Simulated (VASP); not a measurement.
# RaSe (P-6m2) in VASP: notebook

RaSe is run at these levels: PBE; tasks: single point.

Program: VASP 6.6.1. These are calculated values, not measurements. Logs are shortened: lines on timing, memory, paths and dates and some standing lists are left out, and cuts for length are marked.

## 1. The cell of the first run

The structure is hexagonal, space group P-6m2 (No. 187). Conventional cell: a = 4.585 Å, b = 4.585 Å, c = 4.207 Å, α = 90.00°, β = 90.00°, γ = 120.00°. Ra (site symmetry -6m2) has 6 Se at 3.38 Å and 2 Ra at 4.21 Å within 4.4 Å. Within 4.4 Å of Se (site symmetry -6m2) lie 6 Ra at 3.38 Å and 2 Se at 4.21 Å.

## 2. Single point, PBE (38.29 Å³/atom)

Contents of INCAR:

```
SYSTEM = RaSe
ALGO     = Normal         ! electronic algorithm
EDIFF    = 1E-6           ! SCF threshold, eV
ENCUT    = 500            ! plane-wave cutoff, eV
GGA      = PE             ! functional
GGA_COMPAT= .False.      
ISIF     = 2              ! what is computed and relaxed
ISMEAR   = 0              ! smearing method
LASPH    = .True.         ! aspherical terms in the spheres
LCHARG   = .False.        ! write CHGCAR
LREAL    = .False.        ! projectors in reciprocal space
LWAVE    = .False.        ! write WAVECAR
NBANDS   = 15             ! bands
NELM     = 120            ! most SCF steps
PREC     = Accurate       ! precision mode
SIGMA    = 0.05           ! smearing width, eV
```

Contents of KPOINTS:

```
k-points
0
Gamma
  6 6 6
  0 0 0
```

Contents of POSCAR:

```
RaSe
1.0
    4.5850799390      0.0000000000      0.0000000000
   -2.2925399695      3.9707957055      0.0000000000
    0.0000000000      0.0000000000      4.2066324882
Ra Se
1 1
Direct
    0.0000000000      0.0000000000      0.0000000000
    0.6666666667      0.3333333333      0.5000000000
```

Potentials or basis: VASP PAW PBE potentials, release 64 (Ra_sv, Se).

Run with:

```sh
$ cat potpaw_PBE.64/Ra_sv/POTCAR potpaw_PBE.64/Se/POTCAR > POTCAR
$ mpirun -np 1 vasp_std > vasp.out
```

OUTCAR:

```text
SYSTEM = RaSe
   EDIFF = 1E-6
   ENCUT = 500
   GGA = PE
   ISIF = 2
   ISMEAR = 0
   LASPH = .True.
   LREAL = .False.
   NELM = 120
   PREC = Accurate

 ion  position               nearest neighbor table
   1  0.000  0.000  0.000-
   2  0.667  0.333  0.500-

  LATTYP: Found a hexagonal cell.
 ALAT       =     4.5850799390
 C/A-ratio  =     0.9174611008

  Lattice vectors:

 A1 = (   4.5850799390,   0.0000000000,   0.0000000000)
 A2 = (  -2.2925399695,   3.9707957055,   0.0000000000)
 A3 = (   0.0000000000,   0.0000000000,   4.2066324882)

Analysis of symmetry for initial positions (statically):
=====================================================================
 Subroutine PRICEL returns:
 Original cell was already a primitive cell.

 Routine SETGRP: Setting up the symmetry group for a
 hexagonal supercell.

 Subroutine GETGRP returns: Found 12 space group operations
 (whereof 12 operations were pure point group operations)
 out of a pool of 24 trial point group operations.

The static configuration has the point symmetry D_3h.

Analysis of symmetry for dynamics (positions and initial velocities):
=====================================================================
 Subroutine PRICEL returns:
 Original cell was already a primitive cell.

 Routine SETGRP: Setting up the symmetry group for a
 hexagonal supercell.

 Subroutine GETGRP returns: Found 12 space group operations
 (whereof 12 operations were pure point group operations)
 out of a pool of 24 trial point group operations.

The dynamic configuration has the point symmetry D_3h.

 Subroutine INISYM returns: Found 12 space group operations
 (whereof 12 operations are pure point group operations),
 and found     1 'primitive' translations

----------------------------------------------------------------------------------------

                                     Primitive cell

  volume of cell :      76.5877

  direct lattice vectors                    reciprocal lattice vectors
     4.585079939  0.000000000  0.000000000     0.218098706  0.125919346  0.000000000
    -2.292539969  3.970795706  0.000000000     0.000000000  0.251838693  0.000000000
     0.000000000  0.000000000  4.206632488     0.000000000  0.000000000  0.237719840

  length of vectors
     4.585079939  4.585079939  4.206632488     0.251838693  0.251838693  0.237719840

  position of ions in fractional coordinates (direct lattice)
     0.000000000  0.000000000  0.000000000
     0.666666667  0.333333333  0.500000000

  ion indices of the primitive-cell ions
   primitive index   ion index
                 1           1
                 2           2

----------------------------------------------------------------------------------------

 KPOINTS: k-points

Automatic generation of k-mesh.
 Grid dimensions read from file:
 generate k-points for:    6    6    6

 Generating k-lattice:

  Cartesian coordinates                     Fractional coordinates (reciprocal lattice)
     0.036349784  0.020986558  0.000000000     0.166666667  0.000000000  0.000000000
     0.000000000  0.041973115  0.000000000     0.000000000  0.166666667  0.000000000
     0.000000000  0.000000000  0.039619973     0.000000000  0.000000000  0.166666667

  Length of vectors
     0.041973115  0.041973115  0.039619973

  Shift w.r.t. Gamma in fractional coordinates (k-lattice)
     0.000000000  0.000000000  0.000000000

 Subroutine IBZKPT returns following result:
 ===========================================

 Found     28 irreducible k-points:

 Following reciprocal coordinates:
            Coordinates               Weight
  0.000000  0.000000  0.000000      1.000000
  0.166667  0.000000  0.000000      6.000000
  0.333333  0.000000  0.000000      6.000000
  0.500000  0.000000  0.000000      3.000000
  0.166667  0.166667  0.000000      6.000000
  0.333333  0.166667  0.000000     12.000000
[... 16 lines left out ...]
  0.166667  0.000000  0.500000      6.000000
  0.333333  0.000000  0.500000      6.000000
 [... further k-points ...]
   k-points           NKPTS =     28   k-points in BZ     NKDIM =     28   number of bands    NBANDS=     15
   number of dos      NEDOS =    301   number of ions     NIONS =      2
   total plane-waves  NPLWV =  41472
   dimension x,y,z NGX =    36 NGY =   36 NGZ =   32
   dimension x,y,z NGXF=    72 NGYF=   72 NGZF=   64
   ions per type =               1   1
   NGX,Y,Z   is equivalent  to a cutoff of  13.05, 13.05, 12.65 a.u.
   NGXF,Y,Z  is equivalent  to a cutoff of  26.11, 26.11, 25.29 a.u.
 SYSTEM =  RaSe
   PREC   = accura    normal or accurate (medium, high low for compatibility)
   ISTART =      0    job   : 0-new  1-cont  2-samecut
   ICHARG =      2    charge: 1-file 2-atom 10-const
   ISPIN  =      1    spin polarized calculation?
   LNONCOLLINEAR =      F non collinear calculations
   LSORBIT =      F    spin-orbit coupling
   LASPH  =      T    aspherical Exc in radial PAW
   ENCUT  =  500.0 eV  36.75 Ry    6.06 a.u.   8.36  8.36  7.67*2*pi/ulx,y,z
   NELM   =    120;   NELMIN=  2; NELMDL= -5     # of ELM steps
   EDIFF  = 0.1E-05   stopping-criterion for ELM
   LREAL  =      F    real-space projection
   EDIFFG = 0.1E-04   stopping-criterion for IOM
   NSW    =      0    number of steps for IOM
   IBRION =     -1    ionic relax: 0-MD 1-quasi-New 2-CG
   NFREE  =      0    steps in history (QN), initial steepest desc. (CG)
   ISIF   =      2    stress and relaxation
   ISYM   =      2    0-nonsym 1-usesym 2-fastsym
   POTIM  = 0.5000    time-step for ionic-motion
   TEBEG  =    0.0;   TEEND  =   0.0 temperature during run
   PSTRESS=    0.0 pullay stress
   NELECT =      16.0000    total number of electrons
   NUPDOWN=      -1.0000    fix difference up-down
   EMIN   =  10.00;   EMAX   =-10.00  energy-range for DOS
   EFERMI =   0.00;   METHOD = LEGACY
   ISMEAR =     0;   SIGMA  =   0.05  broadening in eV -4-tet -1-fermi 0-gaus
   EFERMI_NEDOS =   21; number of points for ismear=-14 and -15
   IALGO  =     38    algorithm
   IMIX   =      4    mixing-type and parameters
     AMIX     =   0.40;   BMIX     =  1.00
     AMIX_MAG =   1.60;   BMIX_MAG =  1.00
  volume/ion in A,a.u.               =      38.29       258.42
  Fermi-wavevector in a.u.,A,eV,Ry     =   0.971393  1.835667 12.838527  0.943605
  Thomas-Fermi vector in A             =   2.101607
   LORBIT       =      0    0 simple, 1 ext, 2 COOP (PROOUT), +10 PAW based schemes
   GGA     = PE    functional components
   LHFCALC =     F    Hartree Fock is set to
   AEXX    =    0.0000 exact exchange contribution
   IVDW    =     0    specifies the selected vdW correction
   LEPSILON=     F    determine dielectric tensor
   LRPA    =     F    only Hartree local field effects (RPA)
 non-spin polarized calculation
 Gauss-broadening in eV      SIGMA  =   0.05
  energy-cutoff  :      500.00
  volume of cell :       76.59
 maximum number of plane-waves:      1975
 NGX is ok and might be reduce to    36
   NGX = 17   NGY = 17   NGZ = 15

 number of electron      16.0000000 magnetization

 Free energy of the ion-electron system (eV)
  ---------------------------------------------------
  ext. energy  EPLUGINS =         0.00000000
  ---------------------------------------------------
  free energy    TOTEN  =        -8.44330756 eV

  energy without entropy =       -8.44330756  energy(sigma->0) =       -8.44330756

 E-fermi :   2.7673     XC(G=0):  -8.5641

 val. band max:        2.5114073533   @ k =   0.0000   0.0000   0.0000
 cond. band min:       4.2392908699   @ k =   0.0000   0.0000   0.0000
 fundamental gap:      1.7278835167
 Fermi energy:         2.7672956485

 k-point     1 :       0.0000    0.0000    0.0000
  band No.  band energies     occupation
      1     -26.3076      2.00000
      2      -8.6145      2.00000
      3      -7.9645      2.00000
      4      -7.9645      2.00000
      5      -7.8388      2.00000
      6       1.7754      2.00000
      7       1.7754      2.00000
      8       2.5114      2.00000
      9       4.2393      0.00000
     10       4.8221      0.00000
     11       7.9481      0.00000
     12       7.9481      0.00000
     13       9.2128      0.00000
     14       9.2128      0.00000
     15       9.4672      0.00000

 k-point     2 :       0.1667    0.0000    0.0000
  band No.  band energies     occupation
      1     -26.3022      2.00000
      2      -8.9533      2.00000
      3      -8.0013      2.00000
      4      -7.8131      2.00000
      5      -7.6421      2.00000
      6       1.2364      2.00000
      7       1.8711      2.00000
      8       2.3286      2.00000
      9       4.7318      0.00000
     10       5.6430      0.00000
     11       7.0144      0.00000
     12       8.0529      0.00000
     13       8.9645      0.00000
     14       9.2609      0.00000
     15      10.3311      0.00000

 k-point     3 :       0.3333    0.0000    0.0000
  band No.  band energies     occupation
      1     -26.2915      2.00000
      2      -9.3499      2.00000
      3      -8.0728      2.00000
      4      -7.7607      2.00000
      5      -7.2796      2.00000
      6       0.6195      2.00000
      7       1.9958      2.00000
      8       2.0430      2.00000
      9       4.9397      0.00000
     10       6.8307      0.00000
     11       7.3374      0.00000
     12       8.6083      0.00000
     13       8.6225      0.00000
     14       8.9251      0.00000
     15      10.6202      0.00000
[... 343 lines left out ...]
 k-point    23 :       0.1667    0.0000    0.5000
  band No.  band energies     occupation
      1     -26.2718      2.00000
      2      -9.5405      2.00000
      3      -8.0133      2.00000
      4      -7.8946      2.00000
      5      -7.0383      2.00000
      6       0.2239      2.00000
      7       1.6941      2.00000
      8       1.7495      2.00000
      9       5.6030      0.00000
     10       6.7217      0.00000
     11       6.8995      0.00000
     12       7.7567      0.00000
     13       8.3991      0.00000
     14       9.3671      0.00000
     15      10.7714      0.00000

 k-point    24 :       0.3333    0.0000    0.5000
  band No.  band energies     occupation
      1     -26.2621      2.00000
      2      -9.1678      2.00000
      3      -8.2839      2.00000
      4      -7.9519      2.00000
      5      -7.5579      2.00000
      6       0.7576      2.00000
      7       1.4315      2.00000
      8       1.5024      2.00000
      9       5.5108      0.00000
     10       6.8890      0.00000
     11       8.1119      0.00000
     12       8.9953      0.00000
     13       9.9005      0.00000
     14      10.2910      0.00000
     15      11.5555      0.00000

 [... further k-points ...]
[... 5 lines left out ...]
  --------------------------------------------------------------------------------------
  -------------------------------------------------------------------------------------
  Total        0.6686564      0.6686564      0.6545004      0.0000000      0.0000000      0.0000000
  in kB       13.9879664     13.9879664     13.6918283      0.0000000      0.0000000      0.0000000
  external PRESSURE =      13.8892537 kB  Pullay stress =       0.0000000 kB

 VOLUME and BASIS-vectors are now :
 -----------------------------------------------------------------------------
  energy-cutoff  :      500.00
  volume of cell :       76.59
      direct lattice vectors                 reciprocal lattice vectors
     4.585079939  0.000000000  0.000000000     0.218098706  0.125919346  0.000000000
    -2.292539969  3.970795706  0.000000000     0.000000000  0.251838693  0.000000000
     0.000000000  0.000000000  4.206632488     0.000000000  0.000000000  0.237719840

 POSITION                                       TOTAL-FORCE (eV/Angst)
 -----------------------------------------------------------------------------------
      0.00000      0.00000      0.00000        -0.000000      0.000000      0.000000
      2.29254      1.32360      2.10332         0.000000      0.000000      0.000000
 -----------------------------------------------------------------------------------
    total drift:                               -0.000000      0.000000      0.000000

  FREE ENERGIE OF THE ION-ELECTRON SYSTEM (eV)
  ---------------------------------------------------
  free  energy   TOTEN  =        -8.4433075566 eV

  energy  without entropy=       -8.4433075566  energy(sigma->0) =       -8.44330756
```

It took 56 s on 1 thread of Intel Xeon 8259CL, shared host; peak memory 0.22 GiB.

What came out:

- Free energy: -8.4433 eV
- Pressure: 1.4 GPa
- Band gap on the k mesh: 1.73 eV

Caveat: spin-orbit coupling is left out, which moves the levels of the heavy elements. A k mesh can miss the band edges.

(Continued in part 2 of 2.)
